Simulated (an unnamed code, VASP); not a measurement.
**Zr4O: VASP beside the unnamed code**

```
Zr O
1.0
     5.11871    0.00000    0.00000
     0.00000    5.11871    0.00000
     0.00000    0.00000    5.11871
Zr O
4 1
Direct
  0.50000 0.50000 0.50000
  0.00000 0.50000 0.50000
  0.50000 0.00000 0.50000
  0.50000 0.50000 0.00000
  0.00000 0.00000 0.00000
```

Change from the starting cell: species swapped into the Mn4N type (Pm-3m, No. 221).

Alike in both runs: task relaxation of cell and atoms; functional PBE; k mesh 8 × 8 × 8; occupations gaussian, width 0.1 eV; no spin polarisation.

|  | VASP | unnamed code |
| --- | --- | --- |
| version | VASP 6.6.1 | unnamed code |
| potentials or method | VASP PAW PBE potentials, release 64 (Zr_sv, O), cutoff 600 eV | scalar-relativistic, plane waves, PAW |
| valence electrons in the cell | 54 | 54 |

VASP gave:

| Property | Result |
| --- | --- |
| gap on the k mesh at the Fermi level, each at its own relaxed structure (eV) | none |
| relaxed volume (Å³/atom) | 26.65 |
| relaxed cell length with the largest relative difference (Å) | 5.108 |

Question: What did the unnamed code give for the same quantities?

Answer: gap on the k mesh at the Fermi level, each at its own relaxed structure (eV): none; relaxed volume (Å³/atom): 26.62; relaxed cell length with the largest relative difference (Å): 5.106.

A gap of «none» marks a metal or a gap that the smearing closes.

Time and hardware:

- unnamed code: 43 s of wall time on 1 thread of an Arm Neoverse V1, started by `dft run input.yaml --threads 1 --pin off --max-ram 2048MiB --backend cpu --events-out ev --progress --plain --runs-dir out`.

Each run was timed once on a host shared with other jobs, which can slow it. The unnamed code's time covers its whole relaxation, of 4 steps. The unnamed code was a development build. These times show the scale of the cost.
